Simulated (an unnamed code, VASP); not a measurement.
## Cu in VASP and in the unnamed code

```
Cu
1.0
     2.64458    0.00000    0.00000
     0.00000    2.64458    0.00000
     0.00000    0.00000   29.96000
Cu
9
Direct
  0.00000 0.00000 0.27025
  0.50000 0.50000 0.32606
  0.00000 0.00000 0.38435
  0.50000 0.50000 0.44223
  0.00000 0.00000 0.50000
  0.50000 0.50000 0.55777
  0.00000 0.00000 0.61565
  0.50000 0.50000 0.67394
  0.00000 0.00000 0.72975
```

Alike in both runs: functional PBE; k mesh 16 × 16 × 1; occupations gaussian, width 0.1 eV; no spin polarisation.

The unnamed code relaxed the structure, and its values are those at the end. VASP's run is a single point on that final structure, the one shown.

|  | VASP | unnamed code |
| --- | --- | --- |
| version | VASP 6.6.1 | unnamed code |
| potentials or method | VASP PAW PBE potentials, release 64 (Cu) | scalar-relativistic, plane waves, PAW |
| plane-wave cutoff (eV) | 520 | 420 |
| valence electrons in the cell | 99 | 171 |

```csv
,VASP,unnamed code,unnamed code less VASP
gap on the k mesh at the Fermi level (eV),none,none,-
rms of the force components (eV/Å),0.008,0.001,-0.0070
```

A gap of «none» marks a metal or a gap that the smearing closes. VASP's potentials hold 99 valence electrons a cell and the unnamed code's 171, so a difference there can come from the potentials and not from the codes. The unnamed code's warnings: xc potential rough in thin density.

Run times:

|  | VASP | unnamed code |
| --- | --- | --- |
| wall time | not given | 59 s |
| run on | 1 core | 8 threads |
| processor | Intel Xeon 8259CL | Intel Xeon Platinum 8488C (Sapphire Rapids) |
| launch command | `mpirun -np 1 vasp_std > vasp.out` | `dft run input.yaml --threads 8 --pin off --max-ram 20480MiB --backend cpu --events-out ev --progress --plain --runs-dir out` |

Each time is that of a single run on a host shared with other jobs, which can slow it. The unnamed code's time covers its whole relaxation, of 6 steps. The unnamed code was a development build.
